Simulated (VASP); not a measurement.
Input of a VASP 6.6.1 run:

File INCAR:

```
SYSTEM = SrSb2H
PREC     = Accurate       ! precision mode
ENCUT    = 520            ! plane-wave cutoff, eV
EDIFF    = 1E-6           ! SCF threshold, eV
ISMEAR   = 0              ! smearing method
SIGMA    = 0.1            ! smearing width, eV
LREAL    = .False.        ! projectors in reciprocal space
LASPH    = .True.         ! aspherical terms in the spheres
NELM     = 60             ! most SCF steps
ALGO     = Normal         ! electronic algorithm
ISIF     = 2              ! what is computed and relaxed
LWAVE    = .False.        ! write WAVECAR
LCHARG   = .False.        ! write CHGCAR
GGA      = PE             ! functional
NBANDS   = 18             ! bands
```

The input KPOINTS:

```
Automatic mesh
0
Gamma
  12 8 8
  0 0 0
```

POSCAR

```
SrSb2H
1.0
    3.9394864392      0.0000000000      0.0000000000
    0.0000000000      5.9116859304      0.0000000000
    0.0000000000      0.0000000000      6.4288407993
Sr Sb H
1 2 1
Direct
    0.5000000000      0.0000000000      0.0000000000
    0.5000000000      0.5000000000      0.5000000000
    0.5000000000      0.0000000000      0.5000000000
    0.0000000000      0.0000000000      0.5000000000
```

Potentials or basis: VASP PAW PBE potentials, release 64 (Sr_sv, Sb, H).

The run is started by

```bash
$ cat potpaw_PBE.64/Sr_sv/POTCAR potpaw_PBE.64/Sb/POTCAR potpaw_PBE.64/H/POTCAR > POTCAR
$ mpirun -np 1 vasp_std > vasp.out
```

Task: What does it give for the pressure?

Result: 0.0 GPa.

Task: What does it give for the band gap on the k mesh?

Result: Zero (an odd number of electrons rules out a gap without spin polarisation).

Caveat: spin-orbit coupling is left out, which moves the levels of the heavy elements; an odd number of electrons without spin polarisation forces a metal; a magnetic or distorted state may lie lower.

Run time: the PBE single point behind this (4 atoms in its input) took 11 min (wall time) on one MPI rank of Intel Xeon 8259CL. The host was shared with other jobs.
